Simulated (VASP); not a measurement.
A run of VASP 6.6.1:

INCAR

```
PREC = Accurate
ENCUT = 500
EDIFF = 1E-6
ISMEAR = 0
SIGMA = 0.1
LREAL = False
LASPH = True
NELM = 200
ALGO = Normal
ISIF = 2
LWAVE = False
LCHARG = True
GGA = PE
LELF = True
LVHAR = True
NBANDS = 21
GGA_COMPAT = False
LMAXMIX = 6
```

KPOINTS

```
Automatic mesh
0
Gamma
  12 12 14
```

The input POSCAR:

```
CsDyPt
1.0
    5.3327818738      0.0000000031      0.0000000000
   -2.6663909396      4.6183245740      0.0000000000
    0.0000000000      0.0000000000      3.3714926943
Cs Dy Pt
1 1 1
Direct
    0.3333333333      0.6666666667      0.5000000000
    0.6666666667      0.3333333333      0.0000000000
    0.0000000000      0.0000000000      0.5000000000
```

Potentials or basis: VASP PAW PBE potentials, release 64 (Cs_sv, Dy_3, Pt), 4f in core.

The run is started by

```sh
$ cat potpaw_PBE.64/Cs_sv/POTCAR potpaw_PBE.64/Dy_3/POTCAR potpaw_PBE.64/Pt/POTCAR > POTCAR
$ mpirun -np 1 vasp_std > vasp.out
```

Hardware: 1 thread of Intel(R) Xeon(R) 6975P-C (Granite Rapids) (shared host).

Question: How long does it take, and how much memory?

Answer: Run time: 4.7 min on 1 thread of Intel(R) Xeon(R) 6975P-C (Granite Rapids), on a shared host, peak memory 0.42 GiB. Counts: scf iterations 13, k points 152.
